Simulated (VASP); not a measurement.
Here is a VASP 6.6.1 calculation.

INCAR

```
PREC = Accurate
ENCUT = 520
EDIFF = 1E-6
ISMEAR = 0
SIGMA = 0.1
LREAL = False
LASPH = True
NELM = 60
ALGO = Normal
ISIF = 2
LWAVE = False
LCHARG = True
GGA = PE
LELF = True
LVHAR = True
NBANDS = 23
```

KPOINTS

```
Automatic mesh
0
Gamma
  8 8 8
```

Contents of POSCAR:

```
CaAl4O
1.0
    2.7792201698     -4.1329616280      0.0000000000
    2.7792201698      4.1329616280      0.0000000000
    0.0000000000      0.0000000000      4.6642530082
Ca Al O
1 4 1
Direct
    0.0000000000      0.0000000000      0.0000000000
    0.6550719439      0.3449280561      0.0000000000
    0.3449280561      0.6550719439      0.0000000000
    0.5000000000      0.0000000000      0.5000000000
    0.0000000000      0.5000000000      0.5000000000
    0.5000000000      0.5000000000      0.5000000000
```

Potentials or basis: VASP PAW PBE potentials, release 64 (Ca_sv, Al, O).

Command:

```bash
$ cat potpaw_PBE.64/Ca_sv/POTCAR potpaw_PBE.64/Al/POTCAR potpaw_PBE.64/O/POTCAR > POTCAR
$ mpirun -np 1 vasp_std > vasp.out
```

Task: Estimate the pressure.

Result: 0.0 GPa.

Task: Estimate the largest force.

Result: 0.004 eV/Å.

Task: What does it give for the band gap on the k mesh?

Result: Zero (bands 14 and 15 overlap by 1.15 eV).

Forces in eV/Å, atoms in the order of the input:
```
Ca   0.000  0.000  0.000
Al   0.000  0.004  0.000
Al   0.000 -0.004  0.000
Al   0.000  0.000  0.000
Al   0.000  0.000  0.000
O    0.000  0.000  0.000
```

Run time: the PBE single point behind this (6 atoms in its input) took 4.1 min of wall time on one MPI rank of Intel Xeon Platinum 8488C (Sapphire Rapids). The host was shared with other jobs.
